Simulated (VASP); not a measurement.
# TePt (P6_3/mmc) in VASP: single point with PBEsol

Aim: the single point of TePt with PBEsol.

Everything below comes from runs of VASP 6.6.1. Logs are shortened: lines on timing, memory, paths and dates and some standing lists are left out, and cuts for length are marked.

### 1 The cell of the first run

The structure is hexagonal, space group P6_3/mmc (No. 194). The conventional cell has a = 4.111 Å, b = 4.111 Å, c = 5.446 Å, α = 90.00°, β = 90.00°, γ = 120.00°. Te (site symmetry -6m2) has 6 Pt at 2.74 Å and 6 Te at 3.61 Å within 3.7 Å. Pt (site symmetry -3m) has 2 Pt at 2.72 Å and 6 Te at 2.74 Å within 3.6 Å.

### 2 Single point, PBEsol, collinear spin

INCAR reads:

```
PREC = Accurate
ENCUT = 500
EDIFF = 1E-6
ISMEAR = 0
SIGMA = 0.05
LREAL = False
LASPH = True
NELM = 200
ALGO = Normal
ISIF = 2
LWAVE = False
LCHARG = True
ISPIN = 2
MAGMOM = 0 0 2 -2
LORBIT = 11
LMAXMIX = 4
GGA = PS
LELF = True
LVHAR = True
NBANDS = 28
GGA_COMPAT = False
```

KPOINTS reads:

```
Automatic mesh
0
Gamma
  6 6 4
```

POSCAR reads:

```
TePt
1.0
    4.1109992400      0.0000000000      0.0000000000
   -2.0554996200      3.5602297800      0.0000000000
    0.0000000000      0.0000000000      5.4459992500
Te Pt
2 2
Direct
    0.3333333333      0.6666666667      0.2500000000
    0.6666666667      0.3333333333      0.7500000000
    0.0000000000      0.0000000000      0.0000000000
    0.0000000000      0.0000000000      0.5000000000
```

Potentials or basis: VASP PAW PBE potentials, release 64 (Te, Pt).

Command:

```sh
$ cat potpaw_PBE.64/Te/POTCAR potpaw_PBE.64/Pt/POTCAR > POTCAR
$ mpirun -np 1 vasp_std > vasp.out
```

OUTCAR:

```text
PREC = Accurate
   ENCUT = 500
   EDIFF = 1E-6
   ISMEAR = 0
   LREAL = False
   LASPH = True
   NELM = 200
   ISIF = 2
   ISPIN = 2
   LORBIT = 11
   GGA = PS

 ion  position               nearest neighbor table
   1  0.333  0.667  0.250-   3 2.74   4 2.74   3 2.74   4 2.74   3 2.74   4 2.74   2 3.61   2 3.61
                             2 3.61   2 3.61   2 3.61   2 3.61
   2  0.667  0.333  0.750-   3 2.74   4 2.74   3 2.74   4 2.74   3 2.74   4 2.74   1 3.61   1 3.61
                             1 3.61   1 3.61   1 3.61   1 3.61
   3  0.000  0.000  0.000-   4 2.72   4 2.72   1 2.74   2 2.74   2 2.74   1 2.74   2 2.74   1 2.74

   4  0.000  0.000  0.500-   3 2.72   3 2.72   1 2.74   2 2.74   2 2.74   1 2.74   2 2.74   1 2.74

  LATTYP: Found a hexagonal cell.
 ALAT       =     4.1109992400
 C/A-ratio  =     1.3247385689

  Lattice vectors:

 A1 = (   4.1109992400,   0.0000000000,   0.0000000000)
 A2 = (  -2.0554996200,   3.5602297800,   0.0000000000)
 A3 = (   0.0000000000,   0.0000000000,   5.4459992500)

Analysis of symmetry for initial positions (statically):
=====================================================================
 Subroutine PRICEL returns:
 Original cell was already a primitive cell.

 Routine SETGRP: Setting up the symmetry group for a
 hexagonal supercell.

 Subroutine GETGRP returns: Found 24 space group operations
 (whereof 12 operations were pure point group operations)
 out of a pool of 24 trial point group operations.

The static configuration has the point symmetry D_3d.
 The point group associated with its full space group is D_6h.

Analysis of symmetry for dynamics (positions and initial velocities):
=====================================================================
 Subroutine PRICEL returns:
 Original cell was already a primitive cell.

 Routine SETGRP: Setting up the symmetry group for a
 hexagonal supercell.

 Subroutine GETGRP returns: Found 24 space group operations
 (whereof 12 operations were pure point group operations)
 out of a pool of 24 trial point group operations.

The dynamic configuration has the point symmetry D_3d.
 The point group associated with its full space group is D_6h.

Analysis of structural, dynamic, and magnetic symmetry:
=====================================================================
 Subroutine PRICEL returns:
 Original cell was already a primitive cell.

 Routine SETGRP: Setting up the symmetry group for a
 hexagonal supercell.

 Subroutine GETGRP returns: Found 24 space group operations
 (whereof 12 operations were pure point group operations)
 out of a pool of 24 trial point group operations.

The overall configuration has the point symmetry D_3d.
 The point group associated with its full space group is D_6h.

 Subroutine INISYM returns: Found 24 space group operations
 (whereof 12 operations are pure point group operations),
 and found     1 'primitive' translations

----------------------------------------------------------------------------------------

                                     Primitive cell

  volume of cell :      79.7082

  direct lattice vectors                    reciprocal lattice vectors
     4.110999240  0.000000000  0.000000000     0.243249863  0.140440373  0.000000000
    -2.055499620  3.560229780  0.000000000     0.000000000  0.280880747  0.000000000
     0.000000000  0.000000000  5.445999250     0.000000000  0.000000000  0.183621032

  length of vectors
     4.110999240  4.110999243  5.445999250     0.280880747  0.280880747  0.183621032

  position of ions in fractional coordinates (direct lattice)
     0.333333333  0.666666667  0.250000000
     0.666666667  0.333333333  0.750000000
     0.000000000  0.000000000  0.000000000
     0.000000000  0.000000000  0.500000000

  ion indices of the primitive-cell ions
   primitive index   ion index
                 1           1
                 2           2
                 3           3
                 4           4

----------------------------------------------------------------------------------------

 KPOINTS: Automatic mesh

Automatic generation of k-mesh.
 Grid dimensions read from file:
 generate k-points for:    6    6    4

 Generating k-lattice:

  Cartesian coordinates                     Fractional coordinates (reciprocal lattice)
     0.040541644  0.023406729  0.000000000     0.166666667 -0.000000000  0.000000000
     0.000000000  0.046813458  0.000000000     0.000000000  0.166666667  0.000000000
     0.000000000  0.000000000  0.045905258     0.000000000  0.000000000  0.250000000

  Length of vectors
     0.046813458  0.046813458  0.045905258

  Shift w.r.t. Gamma in fractional coordinates (k-lattice)
     0.000000000  0.000000000  0.000000000

 Subroutine IBZKPT returns following result:
 ===========================================

 Found     21 irreducible k-points:

 Following reciprocal coordinates:
            Coordinates               Weight
  0.000000  0.000000  0.000000      1.000000
  0.166667  0.000000  0.000000      6.000000
  0.333333 -0.000000  0.000000      6.000000
  0.500000  0.000000  0.000000      3.000000
  0.166667  0.166667  0.000000      6.000000
  0.333333  0.166667  0.000000     12.000000
[... 13 lines left out ...]
  0.333333  0.166667  0.500000     12.000000
  0.333333  0.333333  0.500000      2.000000
   k-points           NKPTS =     21   k-points in BZ     NKDIM =     21   number of bands    NBANDS=     28
   number of dos      NEDOS =    301   number of ions     NIONS =      4
   total plane-waves  NPLWV =  36000
   dimension x,y,z NGX =    30 NGY =   30 NGZ =   40
   dimension x,y,z NGXF=    60 NGYF=   60 NGZF=   80
   ions per type =               2   2
   NGX,Y,Z   is equivalent  to a cutoff of  12.13, 12.13, 12.21 a.u.
   NGXF,Y,Z  is equivalent  to a cutoff of  24.26, 24.26, 24.42 a.u.
 SYSTEM =  unknown system
   PREC   = accura    normal or accurate (medium, high low for compatibility)
   ISTART =      0    job   : 0-new  1-cont  2-samecut
   ICHARG =      2    charge: 1-file 2-atom 10-const
   ISPIN  =      2    spin polarized calculation?
   LNONCOLLINEAR =      F non collinear calculations
   LSORBIT =      F    spin-orbit coupling
   LASPH  =      T    aspherical Exc in radial PAW
   ENCUT  =  500.0 eV  36.75 Ry    6.06 a.u.   7.50  7.50  9.93*2*pi/ulx,y,z
   NELM   =    200;   NELMIN=  2; NELMDL= -5     # of ELM steps
   EDIFF  = 0.1E-05   stopping-criterion for ELM
   LREAL  =      F    real-space projection
   EDIFFG = 0.1E-04   stopping-criterion for IOM
   NSW    =      0    number of steps for IOM
   IBRION =     -1    ionic relax: 0-MD 1-quasi-New 2-CG
   NFREE  =      0    steps in history (QN), initial steepest desc. (CG)
   ISIF   =      2    stress and relaxation
   ISYM   =      2    0-nonsym 1-usesym 2-fastsym
   POTIM  = 0.5000    time-step for ionic-motion
   TEBEG  =    0.0;   TEEND  =   0.0 temperature during run
   PSTRESS=    0.0 pullay stress
   NELECT =      32.0000    total number of electrons
   NUPDOWN=      -1.0000    fix difference up-down
   EMIN   =  10.00;   EMAX   =-10.00  energy-range for DOS
   EFERMI =   0.00;   METHOD = LEGACY
   ISMEAR =     0;   SIGMA  =   0.05  broadening in eV -4-tet -1-fermi 0-gaus
   EFERMI_NEDOS =   21; number of points for ismear=-14 and -15
   IALGO  =     38    algorithm
   IMIX   =      4    mixing-type and parameters
     AMIX     =   0.40;   BMIX     =  1.00
     AMIX_MAG =   1.60;   BMIX_MAG =  1.00
  volume/ion in A,a.u.               =      19.93       134.47
  Fermi-wavevector in a.u.,A,eV,Ry     =   1.207695  2.282212 19.844457  1.458526
  Thomas-Fermi vector in A             =   2.343325
   LORBIT       =     11    0 simple, 1 ext, 2 COOP (PROOUT), +10 PAW based schemes
   GGA     = PS    functional components
   LHFCALC =     F    Hartree Fock is set to
   AEXX    =    0.0000 exact exchange contribution
   IVDW    =     0    specifies the selected vdW correction
   LEPSILON=     F    determine dielectric tensor
   LRPA    =     F    only Hartree local field effects (RPA)
 spin polarized calculation
 Gauss-broadening in eV      SIGMA  =   0.05
  energy-cutoff  :      500.00
  volume of cell :       79.71
 maximum number of plane-waves:      2048
 NGX is ok and might be reduce to    30

 number of electron      32.0000001 magnetization       0.0000000

 number of electron      32.0000001 magnetization      -0.0000000

 Free energy of the ion-electron system (eV)
  ---------------------------------------------------
  ext. energy  EPLUGINS =         0.00000000
  ---------------------------------------------------
  free energy    TOTEN  =       -21.66768202 eV

  energy without entropy =      -21.66444415  energy(sigma->0) =      -21.66606309

 E-fermi :  10.5998     XC(G=0): -11.7324

 val. band max:       10.5924068885   @ k =   0.3333  -0.0000   0.5000
 cond. band min:      10.7542878285   @ k =   0.3333   0.1667   0.2500
 fundamental gap:      0.1618809400
 Fermi energy:        10.5997620792

 spin component 1

 k-point     1 :       0.0000    0.0000    0.0000
  band No.  band energies     occupation
      1      -4.0373      1.00000
      2      -0.8788      1.00000
      3       2.7874      1.00000
      4       3.9606      1.00000
      5       3.9606      1.00000
      6       4.5511      1.00000
[... 20 lines left out ...]
     27      20.2314      0.00000
     28      20.8283      0.00000

 k-point     2 :       0.1667    0.0000    0.0000
  band No.  band energies     occupation
      1      -3.7336      1.00000
      2      -1.0729      1.00000
      3       3.1838      1.00000
      4       4.0562      1.00000
      5       4.3313      1.00000
      6       4.3863      1.00000
[... 581 lines left out ...]
 k-point    21 :       0.3333    0.3333    0.5000
  band No.  band energies     occupation
      1      -1.8078      1.00000
      2      -1.8078      1.00000
      3       3.8282      1.00000
      4       3.8282      1.00000
      5       3.9440      1.00000
      6       3.9441      1.00000
[... 20 lines left out ...]
     27      20.7883      0.00000
     28      20.7883      0.00000
 Fermi energy:        10.5997620792

 spin component 2

 k-point     1 :       0.0000    0.0000    0.0000
  band No.  band energies     occupation
      1      -4.0373      1.00000
      2      -0.8788      1.00000
      3       2.7874      1.00000
      4       3.9606      1.00000
      5       3.9606      1.00000
      6       4.5511      1.00000
[... 20 lines left out ...]
     27      20.2314      0.00000
     28      20.8283      0.00000

 k-point     2 :       0.1667    0.0000    0.0000
  band No.  band energies     occupation
      1      -3.7336      1.00000
      2      -1.0729      1.00000
      3       3.1838      1.00000
      4       4.0562      1.00000
      5       4.3313      1.00000
      6       4.3863      1.00000
[... 581 lines left out ...]
 k-point    21 :       0.3333    0.3333    0.5000
  band No.  band energies     occupation
      1      -1.8078      1.00000
      2      -1.8078      1.00000
      3       3.8282      1.00000
      4       3.8282      1.00000
      5       3.9440      1.00000
      6       3.9441      1.00000
[... 20 lines left out ...]
     27      20.7883      0.00000
     28      20.7883      0.00000

------------------------ aborting loop because EDIFF is reached ----------------------------------------

  FORCE on cell =-STRESS in cart. coord.  units (eV):
  Direction    XX          YY          ZZ          XY          YZ          ZX
  --------------------------------------------------------------------------------------
  -------------------------------------------------------------------------------------
  Total        5.8787134      5.8787134      5.2426625      0.0000000      0.0000000     -0.0000000
  in kB      118.1652738    118.1652740    105.3803119      0.0000000      0.0000000     -0.0000000
  external PRESSURE =     113.9036199 kB  Pullay stress =       0.0000000 kB

 VOLUME and BASIS-vectors are now :
 -----------------------------------------------------------------------------
  energy-cutoff  :      500.00
  volume of cell :       79.71
      direct lattice vectors                 reciprocal lattice vectors
     4.110999240  0.000000000  0.000000000     0.243249863  0.140440373  0.000000000
    -2.055499620  3.560229780  0.000000000     0.000000000  0.280880747  0.000000000
     0.000000000  0.000000000  5.445999250     0.000000000  0.000000000  0.183621032

 POSITION                                       TOTAL-FORCE (eV/Angst)
 -----------------------------------------------------------------------------------
     -0.00000      2.37349      1.36150        -0.000000      0.000000      0.000000
      2.05550      1.18674      4.08450         0.000000     -0.000000      0.000000
      0.00000      0.00000      0.00000         0.000000      0.000000      0.000000
      0.00000      0.00000      2.72300         0.000000      0.000000      0.000000
 -----------------------------------------------------------------------------------
    total drift:                                0.000000     -0.000000      0.000000

  FREE ENERGIE OF THE ION-ELECTRON SYSTEM (eV)
  ---------------------------------------------------
  free  energy   TOTEN  =       -21.6676820246 eV

  energy  without entropy=      -21.6644441499  energy(sigma->0) =      -21.66606309

 total charge

# of ion       s       p       d       tot
------------------------------------------
    1        1.408   1.819   0.120   3.347
    2        1.408   1.819   0.120   3.347
    3        0.657   0.588   8.251   9.496
    4        0.657   0.588   8.251   9.496
--------------------------------------------------
tot          4.130   4.814  16.742  25.687

 magnetization (x)

# of ion       s       p       d       tot
------------------------------------------
    1        0.000   0.000   0.000   0.000
    2        0.000   0.000   0.000   0.000
    3       -0.000  -0.000   0.000  -0.000
    4        0.000   0.000  -0.000   0.000
--------------------------------------------------
tot          0.000   0.000   0.000   0.000
```

It took 94 s on 1 thread of Intel Xeon (Emerald Rapids), shared host; peak memory 0.25 GiB.

What came out:

* Free energy: -21.6677 eV
* Pressure: 11.4 GPa
* Band gap on the k mesh: zero (filled and empty bands overlap)
* Net moment: 0.00 μB per cell
* Valence electrons inside the program's atomic spheres: Te 3.35; Pt 9.50

Stress tensor (GPa, compression positive):
```
11.82  0.00  0.00
 0.00 11.82  0.00
 0.00  0.00 10.54
```

Caveat: the cell stands under pressure; the PAW data sets were made with another functional, which shifts forces and pressure a little; spin-orbit coupling is left out, which moves the levels of the heavy elements.

The gap in the log of VASP goes by the Fermi energy; the results here count the filled bands.